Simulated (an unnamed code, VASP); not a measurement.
One calculation of Sn, two programs

Contents of INCAR:

```
SYSTEM = Sn
ALGO = Normal
EDIFF = 1E-6
ENCUT = 520
GGA = PE
ISIF = 2
ISMEAR = 0
LASPH = .True.
LCHARG = .False.
LREAL = .False.
LWAVE = .False.
NBANDS = 21
NELM = 100
PREC = Accurate
SIGMA = 0.1
```

KPOINTS

```
k-points
0
Gamma
  12 12 12
  0 0 0
```

File POSCAR:

```
Sn
1.0
    0.0000000000      3.4347311809      3.4347311809
    3.4347311809      0.0000000000      3.4347311809
    3.4347311809      3.4347311809      0.0000000000
Sn
2
Direct
    0.0000000000      0.0000000000      0.0000000000
    0.2500000000      0.2500000000      0.2500000000
```

Input for the unnamed code:

```yaml
crystal:
  lattice:
    - [0.0, 3.4347311809, 3.4347311809]
    - [3.4347311809, 0.0, 3.4347311809]
    - [3.4347311809, 3.4347311809, 0.0]
  atoms:
    - { symbol: Sn, position: [0.0, 0.0, 0.0] }
    - { symbol: Sn, position: [0.25, 0.25, 0.25] }
basis:
  ecutwfc: 420
kpoints:
  mp_grid: { grid: [12, 12, 12] }
hamiltonian:
  xc: pbe
scf:
  occupations: { method: gaussian, width: 0.1 }
output:
  forces: true
  stress: true
  eigenvalues: true
```

Alike in both runs: task single point; functional PBE; k mesh 12 × 12 × 12; occupations gaussian, width 0.1 eV; no spin polarisation.

|  | VASP | unnamed code |
| --- | --- | --- |
| version | VASP 6.6.1 | unnamed code |
| potentials or method | VASP PAW PBE potentials, release 64 (Sn_d) | scalar-relativistic, plane waves, PAW |
| plane-wave cutoff (eV) | 520 | 420 |
| valence electrons in the cell | 28 | 28 |

```tsv
	VASP	unnamed code	unnamed code less VASP
gap on the k mesh at the Fermi level (eV)	none	none	-
pressure (GPa)	-2.7	-2.7	+0.04
```

A gap of «none» marks a metal or a gap that the smearing closes. The functional is the same, so the differences come from potentials, cutoffs and numerics.

Cost of the runs:

|  | unnamed code | VASP |
| --- | --- | --- |
| wall time | 6.4 s | not given |
| run on | 1 thread | 1 core |
| processor | Arm Neoverse V1 | Intel Xeon 6975P-C (Granite Rapids) |
| launch command | `dft run input.yaml --threads 1 --pin off --max-ram 2560MiB --backend cpu --events-out ev --progress --plain --runs-dir out` | `mpirun -np 1 vasp_std > vasp.out` |

Each time is that of a single run on a host shared with other jobs, which can slow it. A time includes anything else that the run computed. The unnamed code was a development build. These times show the scale of the cost.
